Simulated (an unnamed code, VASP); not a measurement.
# Two plane-wave programs on LiCl

File INCAR:

```
PREC     = Accurate       # precision mode
ENCUT    = 600            # plane-wave cutoff, eV
EDIFF    = 1E-7           # SCF threshold, eV
ISMEAR   = 0              # smearing method
SIGMA    = 0.1            # smearing width, eV
LREAL    = F              # projectors in reciprocal space
LASPH    = T              # aspherical terms in the spheres
NELM     = 60             # most SCF steps
ALGO     = Normal         # electronic algorithm
ISIF     = 3              # what is computed and relaxed
LWAVE    = F              # write WAVECAR
LCHARG   = F              # write CHGCAR
GGA      = PE             # functional
IBRION   = 2              # ionic algorithm
NSW      = 90             # ionic steps
EDIFFG   = -0.04          # ionic threshold
```

KPOINTS

```
Automatic mesh
0
Gamma
  6 6 6
```

Contents of POSCAR:

```
LiCl
1.0
    4.7966712000      2.7693594100      1.1175374100
   -4.7966712000      2.7693594100      1.1175374100
    0.0000000000     -5.5387188200      1.1175374100
Li Cl
3 3
Direct
    0.8062090300      0.1851480000      0.8062090300
    0.1851480000      0.8062090300      0.8062090300
    0.8062090300      0.8062090300      0.1851480000
    0.1937909700      0.1937909700      0.8148520000
    0.8148520000      0.1937909700      0.1937909700
    0.1937909700      0.8148520000      0.1937909700
```

Input for the unnamed code:

```yaml
crystal:
  lattice:
    - [4.7966712, 2.76935941, 1.11753741]
    - [-4.7966712, 2.76935941, 1.11753741]
    - [0.0, -5.53871882, 1.11753741]
  atoms:
    - { symbol: Li, position: [0.80620903, 0.185148, 0.80620903] }
    - { symbol: Li, position: [0.185148, 0.80620903, 0.80620903] }
    - { symbol: Li, position: [0.80620903, 0.80620903, 0.185148] }
    - { symbol: Cl, position: [0.19379097, 0.19379097, 0.814852] }
    - { symbol: Cl, position: [0.814852, 0.19379097, 0.19379097] }
    - { symbol: Cl, position: [0.19379097, 0.814852, 0.19379097] }
basis:
  ecutwfc: 420
kpoints:
  mp_grid: { grid: [6, 6, 6] }
hamiltonian:
  xc: pbe
scf:
  occupations: { method: gaussian, width: 0.1 }
  lower_state_search: "off"
output:
  forces: true
  stress: true
  eigenvalues: true
relax:
  adjacent_minimum: "off"
  f_tol: 0.04
  max_steps: 70
  cell: { stress_tol: 0.4 }
```

Alike in both runs: task relaxation of cell and atoms; functional PBE; k mesh 6 × 6 × 6; occupations gaussian, width 0.1 eV; no spin polarisation.

|  | VASP | unnamed code |
| --- | --- | --- |
| version | VASP 6.6.1 | unnamed code |
| potentials or method | VASP PAW PBE potentials, release 64 (Li_sv, Cl), cutoff 600 eV | scalar-relativistic, plane waves, PAW |
| valence electrons in the cell | 30 | 30 |

```csv
,VASP,unnamed code,unnamed code less VASP
"gap on the k mesh at the Fermi level, each at its own relaxed structure (eV)",5.75,5.74,-0.012
relaxed volume (Å³/atom),20.65,20.73,+0.076
relaxed length of the cell vector where the two differ most in proportion (Å),6.343,6.347,+0.0044
```

Noted on VASP's run: the cutoff is under 1.25 times that of the potentials, so the pressure is a little rough; the volume moved by over 15 %.

Run times:

- unnamed code: 45 s of wall time on 1 thread of an Arm Neoverse V1, started by `dft run input.yaml --threads 1 --pin off --max-ram 2560MiB --backend cpu --events-out ev --progress --plain --runs-dir out`.

Each run was timed once on a host shared with other jobs, which can slow it. The unnamed code's time covers its whole relaxation, of 6 steps. The unnamed code was a development build.
